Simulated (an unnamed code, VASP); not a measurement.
One calculation of Co, two programs

```
CELL_PARAMETERS angstrom
2.48692 0.00000 0.00000
-1.24346 2.15374 0.00000
0.00000 0.00000 8.14180
ATOMIC_POSITIONS crystal
Co 0.66667 0.33333 0.75000
Co 0.00000 0.00000 0.50000
Co 0.33333 0.66667 0.25000
Co 0.00000 0.00000 0.00000
```

Alike in both runs: task single point; functional revPBE; dispersion D3(BJ); k mesh 12 × 12 × 4; occupations fermi-dirac, width 0.05 eV; collinear spin.

|  | VASP | unnamed code |
| --- | --- | --- |
| version | VASP 6.6.1 | unnamed code |
| potentials or method | VASP PAW PBE potentials, release 64 (Co_sv) | unnamed-code PAW |
| plane-wave cutoff (eV) | 690 | 420 |
| valence electrons in the cell | 68 | 68 |

```csv
,VASP,unnamed code,unnamed code less VASP
gap on the k mesh at the Fermi level (eV),none,none,-
pressure (GPa),-9.0,-7.7,+1.33
"traceless stress, the component that is largest in VASP (GPa)",-2.42,-2.43,-0.008
net moment per atom (μB),1.68,1.68,0.000
size of the moment on the site where the two differ most (μB),1.74,1.74,+0.007
```

VASP's potentials were made for PBE, not for revPBE. Site moments also hang on the region over which each program counts them. A gap of «none» marks a metal or a gap that the smearing closes.

Cost of the runs:

- unnamed code: 10 s of wall time on 2 threads of an AMD EPYC 7B13 (Zen 3), started by `dft run input.yaml --threads 2 --pin off --max-ram 5120MiB --backend cpu --events-out ev --progress --plain --runs-dir out`.

Each run was timed once on a host shared with other jobs, which can slow it. A time includes anything else that the run computed. The unnamed code was a development build. These times show the scale of the cost.
